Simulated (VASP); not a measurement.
Write the native input for VASP 6.6.1 that does the following.

- Task: single point
- Functional: r2SCAN
- Potentials or basis: VASP PAW PBE potentials, release 64 (P)
- Cutoff: 520 eV
- k mesh: 15 × 15 × 8
- Occupations: gaussian, width 0.1 eV
- Spin: no spin polarisation
- Dipole correction: no
- Further INCAR settings: ALGO = Normal; EDIFF = 1e-06; NBANDS = 18

P:

```
P
1.0
     3.33944    0.00000    0.00000
    -1.66972    2.89204    0.00000
     0.00000    0.00000    6.21121
P
4
Cartesian
  0.0000 0.0000 0.0000
  0.0000 0.0000 3.1056
  0.0000 1.9280 4.6584
  1.6697 0.9640 1.5528
```

This isn't the form of P at room conditions, which is orthorhombic.

The input as run:

POSCAR

```
P
1.0
    3.3394429535      0.0000000000      0.0000000000
   -1.6697214768      2.8920424322      0.0000000000
    0.0000000000      0.0000000000      6.2112143087
P
4
Direct
    0.0000000000      0.0000000000      0.0000000000
    0.0000000000      0.0000000000      0.5000000000
    0.3333333333      0.6666666667      0.7500000000
    0.6666666667      0.3333333333      0.2500000000
```

INCAR.step1

```
SYSTEM = P
ALGO = Normal
EDIFF = 1E-4
ENCUT = 520
GGA = PE
ISMEAR = 0
LASPH = .True.
LCHARG = .False.
LREAL = .False.
LWAVE = .True.
NBANDS = 18
NELM = 100
PREC = Accurate
SIGMA = 0.1
```

INCAR.step2

```
SYSTEM = P
ALGO = Normal
EDIFF = 1E-6
ENCUT = 520
ISIF = 2
ISMEAR = 0
ISTART = 1
LASPH = .True.
LCHARG = .False.
LMIXTAU = .True.
LREAL = .False.
LWAVE = .False.
METAGGA = R2SCAN
NBANDS = 18
NELM = 100
PREC = Accurate
SIGMA = 0.1
```

KPOINTS

```
k-points
0
Gamma
  15 15 8
  0 0 0
```

Potentials or basis: VASP PAW PBE potentials, release 64 (P).

Run with:

```console
$ cat potpaw_PBE.64/P/POTCAR > POTCAR
$ cp INCAR.step1 INCAR
$ mpirun -np 1 vasp_std > vasp.out
$ cp INCAR.step2 INCAR
$ mpirun -np 1 vasp_std > vasp.out
```

Results of the run:

```json
{"Pressure": "-0.3 GPa", "Band gap on the k mesh": "zero (bands 10 and 11 overlap by 2.36 eV)"}
```

Caveat: the PAW data sets were made with another functional, which shifts forces and pressure a little.

Wall time 3.3 min on 1 thread of Intel(R) Xeon(R) 6975P-C (Granite Rapids), on a shared host, peak memory 0.25 GiB.
